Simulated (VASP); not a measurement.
Here is a VASP 6.6.1 calculation.

Contents of POSCAR:

```
MgSi64
1.0
   10.8620000000      0.0000000000      0.0000000000
    0.0000000000     10.8620000000      0.0000000000
    0.0000000000      0.0000000000     10.8620000000
Mg Si
1 64
Direct
    0.8750000000      0.8750000000      0.8750000000
    0.0078402346      0.0078402346      0.0078402346
   -0.0012010540      0.2520421561      0.2520421561
    0.2520421561     -0.0012010540      0.2520421561
    0.2520421561      0.2520421561     -0.0012010540
    0.1317268544      0.1317268544      0.1317268544
    0.1255071104      0.3750000000      0.3750000000
    0.3750000000      0.1255071104      0.3750000000
    0.3750000000      0.3750000000      0.1255071104
    0.0006391972      0.0006391972      0.4987865262
    0.0006391972      0.2512134738      0.7493608028
    0.2512134738      0.0006391972      0.7493608028
    0.2502530404      0.2502530404      0.4997469596
    0.1252026273      0.1252026273      0.6247973727
    0.1248906186      0.3750000000      0.8750000000
    0.3750000000      0.1248906186      0.8750000000
    0.3750000000      0.3750000000      0.6244928896
    0.0006391972      0.4987865262      0.0006391972
    0.0006391972      0.7493608028      0.2512134738
    0.2502530404      0.4997469596      0.2502530404
    0.2512134738      0.7493608028      0.0006391972
    0.1252026273      0.6247973727      0.1252026273
    0.1248906186      0.8750000000      0.3750000000
    0.3750000000      0.6244928896      0.3750000000
    0.3750000000      0.8750000000      0.1248906186
   -0.0012010540      0.4979578439      0.4979578439
    0.0078402346      0.7421597654      0.7421597654
    0.2520421561      0.4979578439      0.7512010540
    0.2520421561      0.7512010540      0.4979578439
    0.1317268544      0.6182731456      0.6182731456
    0.1287562072      0.8750000000      0.8750000000
    0.3750000000      0.6251093814      0.8750000000
    0.3750000000      0.8750000000      0.6251093814
    0.4987865262      0.0006391972      0.0006391972
    0.4997469596      0.2502530404      0.2502530404
    0.7493608028      0.0006391972      0.2512134738
    0.7493608028      0.2512134738      0.0006391972
    0.6247973727      0.1252026273      0.1252026273
    0.6244928896      0.3750000000      0.3750000000
    0.8750000000      0.1248906186      0.3750000000
    0.8750000000      0.3750000000      0.1248906186
    0.4979578439     -0.0012010540      0.4979578439
    0.4979578439      0.2520421561      0.7512010540
    0.7421597654      0.0078402346      0.7421597654
    0.7512010540      0.2520421561      0.4979578439
    0.6182731456      0.1317268544      0.6182731456
    0.6251093814      0.3750000000      0.8750000000
    0.8750000000      0.1287562072      0.8750000000
    0.8750000000      0.3750000000      0.6251093814
    0.4979578439      0.4979578439     -0.0012010540
    0.4979578439      0.7512010540      0.2520421561
    0.7512010540      0.4979578439      0.2520421561
    0.7421597654      0.7421597654      0.0078402346
    0.6182731456      0.6182731456      0.1317268544
    0.6251093814      0.8750000000      0.3750000000
    0.8750000000      0.6251093814      0.3750000000
    0.8750000000      0.8750000000      0.1287562072
    0.4997469596      0.4997469596      0.4997469596
    0.4987865262      0.7493608028      0.7493608028
    0.7493608028      0.4987865262      0.7493608028
    0.7493608028      0.7493608028      0.4987865262
    0.6247973727      0.6247973727      0.6247973727
    0.6212437928      0.8750000000      0.8750000000
    0.8750000000      0.6212437928      0.8750000000
    0.8750000000      0.8750000000      0.6212437928
```

Contents of INCAR.step1:

```
SYSTEM = MgSi64
PREC = Accurate
ENCUT = 520
ISMEAR = 0
SIGMA = 0.01
LREAL = Auto
LASPH = .True.
NELM = 80
NBANDS = 167
GGA = PE
ALGO = Normal
EDIFF = 1E-4
LWAVE = .True.
LCHARG = .False.
LUSENCCL = .False.
```

Contents of INCAR.step2:

```
SYSTEM = MgSi64
PREC = Accurate
ENCUT = 520
EDIFF = 1E-8
ISMEAR = 0
SIGMA = 0.01
LREAL = Auto
LASPH = .True.
NELM = 80
ALGO = Normal
ISIF = 2
LWAVE = .False.
LCHARG = .False.
METAGGA = R2SCAN
LMIXTAU = .True.
LEFG = .True.
NBANDS = 167
ISTART = 1
LUSENCCL = .False.
```

Contents of KPOINTS:

```
Automatic mesh
0
Gamma
  2 2 2
  0.5 0.5 0.5
```

Potentials or basis: VASP PAW PBE potentials, release 64 (Mg, Si).

Run with:

```bash
$ cat potpaw_PBE.64/Mg/POTCAR potpaw_PBE.64/Si/POTCAR > POTCAR
$ cp INCAR.step1 INCAR
$ mpirun -np 1 vasp_std > vasp.out
$ cp INCAR.step2 INCAR
$ mpirun -np 1 vasp_std > vasp.out
```

Question: Predict the pressure.

Answer: 1.2 GPa.

Question: Predict the largest force.

Answer: 0.088 eV/Å.

Electric field gradients, principal values (V/Å²):
```csv
atom,least,middle,greatest (by size)
1 Mg,0.000,0.000,0.000
2 Si,16.822,16.822,-33.643
3 Si,-0.252,-3.330,3.582
4 Si,-0.252,-3.330,3.582
5 Si,-0.252,-3.330,3.582
6 Si,-10.362,-10.362,20.725
7 Si,-0.120,-0.158,0.278
8 Si,-0.120,-0.158,0.278
9 Si,-0.120,-0.158,0.278
10 Si,-2.319,-3.241,5.560
11 Si,-2.319,-3.241,5.560
12 Si,-2.319,-3.241,5.560
13 Si,-0.027,-0.027,0.054
14 Si,0.555,0.555,-1.111
15 Si,0.360,0.553,-0.912
16 Si,0.360,0.553,-0.912
17 Si,-0.120,-0.158,0.278
18 Si,-2.319,-3.241,5.560
19 Si,-2.319,-3.241,5.560
20 Si,-0.027,-0.027,0.054
21 Si,-2.319,-3.241,5.560
22 Si,0.555,0.555,-1.111
23 Si,0.360,0.553,-0.912
24 Si,-0.120,-0.158,0.278
25 Si,0.360,0.553,-0.912
26 Si,-0.252,-3.330,3.582
27 Si,16.822,16.822,-33.643
28 Si,-0.252,-3.330,3.582
29 Si,-0.252,-3.330,3.582
30 Si,-10.362,-10.362,20.725
31 Si,0.919,15.188,-16.107
32 Si,0.360,0.553,-0.912
33 Si,0.360,0.553,-0.912
34 Si,-2.319,-3.241,5.560
35 Si,-0.027,-0.027,0.054
36 Si,-2.319,-3.241,5.560
37 Si,-2.319,-3.241,5.560
38 Si,0.555,0.555,-1.111
39 Si,-0.120,-0.158,0.278
40 Si,0.360,0.553,-0.912
41 Si,0.360,0.553,-0.912
42 Si,-0.252,-3.330,3.582
43 Si,-0.252,-3.330,3.582
44 Si,16.822,16.822,-33.643
45 Si,-0.252,-3.330,3.582
46 Si,-10.362,-10.362,20.725
47 Si,0.360,0.553,-0.912
48 Si,0.919,15.188,-16.107
49 Si,0.360,0.553,-0.912
50 Si,-0.252,-3.330,3.582
51 Si,-0.252,-3.330,3.582
52 Si,-0.252,-3.330,3.582
53 Si,16.822,16.822,-33.643
54 Si,-10.362,-10.362,20.725
55 Si,0.360,0.553,-0.912
56 Si,0.360,0.553,-0.912
57 Si,0.919,15.188,-16.107
58 Si,-0.027,-0.027,0.054
59 Si,-2.319,-3.241,5.560
60 Si,-2.319,-3.241,5.560
61 Si,-2.319,-3.241,5.560
62 Si,0.555,0.555,-1.111
63 Si,0.919,15.188,-16.107
64 Si,0.919,15.188,-16.107
65 Si,0.919,15.188,-16.107
```

Caveat: without QUAD_EFG the Cq values of the log hold for a quadrupole moment of 1 mb, not for the nuclei; the PAW data sets were made with another functional, which shifts forces and pressure a little.

Cost: the VASP run behind this (65 atoms in its input) took 3.1 min of wall time on one NVIDIA H100 GPU, with one MPI rank of Intel Xeon Platinum 8481C (Sapphire Rapids). The host and GPU were shared, so the time is rough.
